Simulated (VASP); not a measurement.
Wanted: the native input for a VASP 6.6.1 run.

```
Task                   : single point
Functional             : PBE
Potentials or basis    : VASP PAW PBE potentials, release 64 (Si)
Cutoff                 : 520 eV
k mesh                 : 18 × 18 × 18
Occupations            : methfessel-paxton, width 0.05 eV
Spin                   : no spin polarisation
Dipole correction      : no
Further INCAR settings : ALGO = Normal; EDIFF = 1e-07; NBANDS = 8
```

The structure of Si lies in POSCAR:

```
Si
1.0
    2.3732821692      0.0000000000      0.0000000000
    0.0000000000      2.3732821692      0.0000000000
    0.0000000000      0.0000000000      2.3732821692
Si
1
Direct
    0.0000000000      0.0000000000      0.0000000000
```

This isn't the form of Si at room conditions, which is diamond.

These files were run (other wordings do the same):

INCAR

```
  PREC = Accurate
  ENCUT = 520
  EDIFF = 1E-7
  ISMEAR = 1
  SIGMA = 0.05
  LREAL = False
  LASPH = True
  NELM = 80
  ALGO = Normal
  ISIF = 2
  LWAVE = False
  LCHARG = False
  GGA = PE
  NBANDS = 8
```

KPOINTS

```
regular mesh
0
Gamma
  18 18 18
```

Potentials or basis: VASP PAW PBE potentials, release 64 (Si).

Command:

```console
$ cat potpaw_PBE.64/Si/POTCAR > POTCAR
$ mpirun -np 1 vasp_std > vasp.out
```

Results of the run:

* Pressure: 29.9 GPa
* Band gap on the k mesh: zero (bands 2 and 3 overlap by 10.49 eV)

Caveat: the cell stands under pressure.

Run time: 11 s on 1 thread of AMD EPYC 7R13 Processor (Zen 3) (shared host), peak memory 0.09 GiB.
